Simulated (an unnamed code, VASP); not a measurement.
# Two plane-wave programs on BaTiO3

The input INCAR:

```
  ALGO = Normal
  EDIFF = 1E-6
  ENCUT = 600
  GGA = PS
  GGA_COMPAT = False
  ISIF = 2
  ISMEAR = 0
  LASPH = True
  LCHARG = False
  LREAL = False
  LWAVE = False
  NBANDS = 28
  NELM = 120
  PREC = Accurate
  SIGMA = 0.01
```

Contents of KPOINTS:

```
k-points
0
Gamma
  8 8 8
```

File POSCAR:

```
BaTiO3
1.0
    3.9432238758      0.0000000000      0.0000000000
    0.0000000000      3.9432238758      0.0000000000
    0.0000000000      0.0000000000      3.9432238758
Ba Ti O
1 1 3
Direct
    0.5000000000      0.5000000000      0.5000000000
    0.0000000000      0.0000000000      0.0000000000
    0.5000000000      0.0000000000      0.0000000000
    0.0000000000      0.5000000000      0.0000000000
    0.0000000000      0.0000000000      0.5000000000
```

Input for the unnamed code:

```yaml
crystal:
  lattice:
    - [3.9432238758, 0.0, 0.0]
    - [0.0, 3.9432238758, 0.0]
    - [0.0, 0.0, 3.9432238758]
  atoms:
    - { symbol: Ba, position: [0.5, 0.5, 0.5] }
    - { symbol: Ti, position: [0.0, 0.0, 0.0] }
    - { symbol: O, position: [0.5, 0.0, 0.0] }
    - { symbol: O, position: [0.0, 0.5, 0.0] }
    - { symbol: O, position: [0.0, 0.0, 0.5] }
basis:
  ecutwfc: 420
kpoints:
  mp_grid: { grid: [8, 8, 8] }
hamiltonian:
  xc: pbesol
scf:
  occupations: { method: fixed }
output:
  forces: true
  stress: true
  eigenvalues: true
```

Alike in both runs: task single point; functional PBEsol; k mesh 8 × 8 × 8; no spin polarisation.

```csv
,VASP,unnamed code
version,VASP 6.6.1,unnamed code
potentials or method,"VASP PAW PBE potentials, release 64 (Ba_sv, Ti_sv, O)","scalar-relativistic, plane waves, PAW"
plane-wave cutoff (eV),600,420
occupations,"gaussian, width 0.01 eV",fixed
valence electrons in the cell,40,40
```

|  | VASP | unnamed code | unnamed code less VASP |
| --- | --- | --- | --- |
| gap on the k mesh at the Fermi level (eV) | 1.78 | 1.86 | +0.075 |
| least direct gap on the mesh (eV) | 1.88 | 1.91 | +0.028 |
| pressure (GPa) | 5.8 | 3.8 | -1.97 |

VASP's potentials were made for PBE, not for PBEsol.

Spin-orbit coupling is off throughout.

Run times:

|  | unnamed code | VASP |
| --- | --- | --- |
| wall time | 9.7 s | not given |
| run on | 1 thread | 1 core |
| processor | AMD EPYC (Zen 3) | Intel Xeon 8259CL |
| launch command | `dft run input.yaml --threads 1 --pin off --max-ram 3072MiB --backend cpu --events-out ev --progress --plain --runs-dir out` | `mpirun -np 1 vasp_std > vasp.out` |

Each time is that of a single run on a host shared with other jobs, which can slow it. A time includes anything else that the run computed. The unnamed code was a development build. These times show the scale of the cost.
